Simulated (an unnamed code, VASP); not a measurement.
**NiO2 in VASP and in the unnamed code**

```
CELL_PARAMETERS angstrom
2.81732 0.00000 0.00000
-1.40866 2.43987 0.00000
0.00000 0.00000 4.64886
ATOMIC_POSITIONS crystal
Ni 0.00000 0.00000 0.50000
O 0.33333 0.66667 0.29396
O 0.66667 0.33333 0.70604
```

Alike in both runs: task single point; functional PBEsol; k mesh 11 × 11 × 6; occupations fermi-dirac, width 0.05 eV; collinear spin.

|  | VASP | unnamed code |
| --- | --- | --- |
| version | VASP 6.6.1 | unnamed code |
| potentials or method | VASP PAW PBE potentials, release 64 (Ni_sv_GW, O) | unnamed-code PAW |
| plane-wave cutoff (eV) | 700 | 420 |
| valence electrons in the cell | 30 | 30 |

```csv
,VASP,unnamed code,unnamed code less VASP
gap on the k mesh at the Fermi level (eV),0.86,0.87,+0.009
least direct gap on the mesh (eV),1.11,1.12,+0.006
pressure (GPa),-8.2,-8.0,+0.13
"traceless stress, the component that is largest in VASP (GPa)",1.08,1.45,+0.379
rms of the force components (eV/Å),0.323,0.340,+0.0170
net moment per atom (μB),0.00,0.00,0.000
```

VASP's potentials were made for PBE, not for PBEsol. Atom by atom the forces differ by 0.017 eV/Å (rms over components).

Noted on the unnamed code's run: odd divisions of the mesh miss points on the zone boundary, where band edges often lie, so the gap on the mesh can be too wide.

Cost of the runs:

- unnamed code: 4.1 s of wall time on 2 threads of an Arm Neoverse V2, started by `dft run input.yaml --threads 2 --pin off --max-ram 5632MiB --backend cpu --events-out ev --progress --plain --runs-dir out`.

Each run was timed once on a shared host, so it is rough. A run may also have computed things that aren't shown. The unnamed code was a development build.
